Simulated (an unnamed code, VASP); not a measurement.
## One calculation of OsSe, two programs

File INCAR:

```
SYSTEM = OsSe
PREC = Accurate ; ENCUT = 520
EDIFF = 1E-6 ; ISMEAR = 0
SIGMA = 0.05 ; LREAL = .False.
LASPH = .True. ; NELM = 150
ALGO = Normal ; ISIF = 2
LWAVE = .False. ; LCHARG = .False.
ISPIN = 2 ; MAGMOM = 0.05 0
LORBIT = 11 ; LMAXMIX = 4
GGA = PE ; NBANDS = 18
```

File KPOINTS:

```
Automatic mesh
0
Gamma
  10 10 10
  0 0 0
```

Contents of POSCAR:

```
OsSe
1.0
    0.0000000000      2.7546421506      2.6995493076
    2.7546421506      0.0000000000      2.6995493076
    2.7546421506      2.7546421506      0.0000000000
Os Se
1 1
Direct
    0.0000000000      0.0000000000      0.0000000000
    0.2500000000      0.2500000000      0.2500000000
```

Input for the unnamed code:

```yaml
crystal:
  lattice:
    - [0.0, 2.7546421506, 2.6995493076]
    - [2.7546421506, 0.0, 2.6995493076]
    - [2.7546421506, 2.7546421506, 0.0]
  atoms:
    - { symbol: Os, position: [0.0, 0.0, 0.0], spin: 0.05 }
    - { symbol: Se, position: [0.25, 0.25, 0.25] }
basis:
  ecutwfc: 420
  ecutrho_ratio: 4
kpoints:
  mp_grid: { grid: [10, 10, 10] }
hamiltonian:
  xc: pbe
scf:
  occupations: { method: gaussian, width: 0.05 }
output:
  forces: true
  stress: true
  eigenvalues: true
  populations: true
magnetization:
  spin_polarized: true
```

Change from the starting cell: strain e3 = -0.02, atoms carried along.

Alike in both runs: task single point; functional PBE; k mesh 10 × 10 × 10; occupations gaussian, width 0.05 eV; collinear spin.

|  | VASP | unnamed code |
| --- | --- | --- |
| version | VASP 6.6.1 | unnamed code |
| potentials or method | VASP PAW PBE potentials, release 64 (Os, Se) | scalar-relativistic, plane waves, PAW |
| plane-wave cutoff (eV) | 520 | 420 |
| valence electrons in the cell | 14 | 32 |

```tsv
	VASP	unnamed code	unnamed code less VASP
gap on the k mesh at the Fermi level (eV)	none	none	-
pressure (GPa)	3.7	3.1	-0.68
traceless stress, the component that is largest in VASP (GPa)	0.14	0.16	+0.012
net moment per atom (μB)	0.00	0.00	-0.001
```

A gap of «none» marks a metal or a gap that the smearing closes. The functional is the same, so the differences come from potentials, cutoffs and numerics. VASP's potentials hold 14 valence electrons a cell and the unnamed code's 32, so a difference there can come from the potentials and not from the codes. The unnamed code's warnings: seeded moment not kept.

Spin-orbit coupling is off throughout.

Cost of the runs:

|  | unnamed code | VASP |
| --- | --- | --- |
| wall time | 4.9 s | not given |
| run on | 2 threads | 1 core |
| processor | AMD EPYC 9R45 (Zen 5) | AMD EPYC 7R13 (Zen 3) |
| launch command | `dft run input.yaml --threads 2 --pin off --max-ram 2662MiB --backend cpu --events-out ev --progress --plain --runs-dir out` | `mpirun -np 1 vasp_std > vasp.out` |

Each run was timed once on a host shared with other jobs, which can slow it. A run may also have computed things that aren't shown. The unnamed code was a development build.
